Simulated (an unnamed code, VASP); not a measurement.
# One calculation of MoSeS, two programs

File INCAR:

```
PREC     = Accurate       # precision mode
ENCUT    = 400            # plane-wave cutoff, eV
EDIFF    = 1E-6           # SCF threshold, eV
ISMEAR   = 0              # smearing method
SIGMA    = 0.04           # smearing width, eV
LREAL    = False          # projectors in reciprocal space
LASPH    = True           # aspherical terms in the spheres
NELM     = 120            # most SCF steps
ALGO     = Normal         # electronic algorithm
ISIF     = 2              # what is computed and relaxed
LWAVE    = False          # write WAVECAR
LCHARG   = False          # write CHGCAR
LDIPOL   = True         
IDIPOL   = 3            
DIPOL    = 0.5 0.5 0.618
GGA      = PS             # functional
IVDW     = 12             # dispersion correction
NBANDS   = 20             # bands
GGA_COMPAT= False        
NELMDL   = -8
```

KPOINTS

```
regular mesh
0
Gamma
  12 12 1
```

File POSCAR:

```
MoSeS
1.0
    3.1496213798      0.0000000000      0.0000000000
   -1.5748106899      2.7276521272      0.0000000000
    0.0000000000      0.0000000000     24.5400000000
S Mo Se
1 1 1
Direct
    0.0000000000      0.0000000000      0.5535424565
    0.3333333333      0.6666666667      0.6160411828
    0.0000000000      0.0000000000      0.6859054358
```

Input for the unnamed code:

```yaml
crystal:
  lattice:
    - [3.1496213798, 0.0, 0.0]
    - [-1.5748106899, 2.7276521272, 0.0]
    - [0.0, 0.0, 24.54]
  atoms:
    - { symbol: S, position: [0.0, 0.0, 0.5535424565] }
    - { symbol: Mo, position: [0.3333333333, 0.6666666667, 0.6160411828] }
    - { symbol: Se, position: [0.0, 0.0, 0.6859054358] }
basis:
  ecutwfc: 420
kpoints:
  mp_grid: { grid: [12, 12, 1] }
hamiltonian:
  xc: pbesol
  dispersion: d3bj
scf:
  occupations: { method: gaussian, width: 0.04 }
  n_extra_bands: 7
  max_iter: 160
output:
  forces: true
  eigenvalues: true
  write_density: true
  write_potential: true
  elf: true
  volumetric_format: npy
efield:
  axis: 3
  dipole_correction: true
```

Alike in both runs: task single point; functional PBEsol; dispersion D3(BJ); k mesh 12 × 12 × 1; occupations gaussian, width 0.04 eV; no spin polarisation.

```csv
,VASP,unnamed code
version,VASP 6.6.1,unnamed code
potentials or method,"VASP PAW PBE potentials, release 64 (S, Mo_sv, Se), cutoff 400 eV","scalar-relativistic, plane waves, PAW"
valence electrons in the cell,26,36
```

|  | VASP | unnamed code | unnamed code less VASP |
| --- | --- | --- | --- |
| gap on the k mesh at the Fermi level (eV) | 1.69 | 1.68 | -0.003 |
| least direct gap on the mesh (eV) | 1.90 | 1.89 | -0.003 |
| rms of the force components (eV/Å) | 0.050 | 0.053 | +0.0029 |

VASP's potentials were made for PBE, not for PBEsol. Atom by atom the forces differ by 0.023 eV/Å (rms over components). VASP's potentials hold 26 valence electrons a cell and the unnamed code's 36, so a difference there can come from the potentials and not from the codes. The unnamed code's warnings: xc potential rough in thin density.

How long it took:

- unnamed code: 3.5 s of wall time on 2 threads of an Intel Xeon 6975P-C (Granite Rapids), started by `dft run input.yaml --threads 2 --pin off --max-ram 5120MiB --backend cpu --events-out ev --progress --plain --runs-dir out`.

Each time is that of a single run on a shared host, so it is rough. A run may also have computed things that aren't shown. The unnamed code was a development build. These times show the scale of the cost.
